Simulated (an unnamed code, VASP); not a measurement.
## Si8N: VASP beside the unnamed code

The input INCAR:

```
SYSTEM = Si8N
PREC = Accurate
ENCUT = 520
EDIFF = 1E-6
ISMEAR = 0
SIGMA = 0.05
LREAL = .False.
LASPH = .True.
NELM = 120
ALGO = Normal
ISIF = 2
LWAVE = .False.
LCHARG = .False.
LDIPOL = .True.
IDIPOL = 3
DIPOL = 0.5 0.5 0.298
GGA = PE
NBANDS = 52
GGA_COMPAT = .False.
NELMDL = -8
```

Contents of KPOINTS:

```
Automatic mesh
0
Gamma
  4 4 1
  0 0 0
```

File POSCAR:

```
Si8N
1.0
    7.7021642883      0.0000000000      0.0000000000
    0.0000000000      6.3646813592      0.0000000000
    0.0000000000      0.0000000000     22.2525434180
Si N
16 2
Direct
    0.0000000000      0.9370679227      0.1797547330
    0.5000000000      0.9370679227      0.1797547330
    0.0000000000      0.5629320773      0.1797547330
    0.5000000000      0.5629320773      0.1797547330
    0.2500000000      0.4370679227      0.2297135909
    0.7500000000      0.4370679227      0.2297135909
    0.2500000000      0.0629320773      0.2297135909
    0.7500000000      0.0629320773      0.2297135909
    0.2500000000      0.9333044641      0.3302593493
    0.7500000000      0.9333044641      0.3302593493
    0.2500000000      0.5666955359      0.3302593493
    0.7500000000      0.5666955359      0.3302593493
    0.0000000000      0.4259907503      0.3708584346
    0.5000000000      0.4259907503      0.3708584346
    0.0000000000      0.0740092497      0.3708584346
    0.5000000000      0.0740092497      0.3708584346
    0.0000000000      0.2810502658      0.4643308957
    0.0000000000      0.5709312349      0.4643308957
```

Input for the unnamed code:

```yaml
crystal:
  lattice:
    - [7.7021642883, 0.0, 0.0]
    - [0.0, 6.3646813592, 0.0]
    - [0.0, 0.0, 22.252543418]
  atoms:
    - { symbol: Si, position: [0.0, 0.9370679227, 0.179754733] }
    - { symbol: Si, position: [0.5, 0.9370679227, 0.179754733] }
    - { symbol: Si, position: [0.0, 0.5629320773, 0.179754733] }
    - { symbol: Si, position: [0.5, 0.5629320773, 0.179754733] }
    - { symbol: Si, position: [0.25, 0.4370679227, 0.2297135909] }
    - { symbol: Si, position: [0.75, 0.4370679227, 0.2297135909] }
    - { symbol: Si, position: [0.25, 0.0629320773, 0.2297135909] }
    - { symbol: Si, position: [0.75, 0.0629320773, 0.2297135909] }
    - { symbol: Si, position: [0.25, 0.9333044641, 0.3302593493] }
    - { symbol: Si, position: [0.75, 0.9333044641, 0.3302593493] }
    - { symbol: Si, position: [0.25, 0.5666955359, 0.3302593493] }
    - { symbol: Si, position: [0.75, 0.5666955359, 0.3302593493] }
    - { symbol: Si, position: [0.0, 0.4259907503, 0.3708584346] }
    - { symbol: Si, position: [0.5, 0.4259907503, 0.3708584346] }
    - { symbol: Si, position: [0.0, 0.0740092497, 0.3708584346] }
    - { symbol: Si, position: [0.5, 0.0740092497, 0.3708584346] }
    - { symbol: "N", position: [0.0, 0.2810502658, 0.4643308957] }
    - { symbol: "N", position: [0.0, 0.5709312349, 0.4643308957] }
basis:
  ecutwfc: 420
kpoints:
  mp_grid: { grid: [4, 4, 1] }
hamiltonian:
  xc: pbe
  pseudopotentials: { kind: paw, paw: { folder: soft_1 } }
scf:
  occupations: { method: gaussian, width: 0.05 }
output:
  forces: true
  eigenvalues: true
efield:
  axis: 3
  dipole_correction: true
  ramp_width: 0.04
```

Alike in both runs: task single point; functional PBE; k mesh 4 × 4 × 1; occupations gaussian, width 0.05 eV; no spin polarisation.

|  | VASP | unnamed code |
| --- | --- | --- |
| version | VASP 6.6.1 | unnamed code |
| potentials or method | VASP PAW PBE potentials, release 64 (Si, N) | scalar-relativistic, plane waves, PAW |
| plane-wave cutoff (eV) | 520 | 420 |
| valence electrons in the cell | 74 | 74 |

```csv
,VASP,unnamed code,unnamed code less VASP
gap on the k mesh at the Fermi level (eV),none,none,-
rms of the force components (eV/Å),1.320,1.325,+0.0051
```

Atom by atom the forces differ by 0.006 eV/Å (rms over components). A gap of «none» marks a metal or a gap that the smearing closes. With one functional, cell and mesh, what is left measures potentials, basis and numerics.

Time and hardware:

|  | VASP | unnamed code |
| --- | --- | --- |
| wall time | not given | 51 s |
| run on | 1 core | 1 thread |
| processor | virtual AMD Turin | Arm Neoverse V2 |
| launch command | `mpirun -np 1 vasp_std > vasp.out` | `dft run input.yaml --threads 1 --pin off --max-ram 3072MiB --backend cpu --events-out ev --progress --plain --runs-dir out` |

Each time is that of a single run on a shared host, so it is rough. A run may also have computed things that aren't shown. The unnamed code was a development build. These times show the scale of the cost.
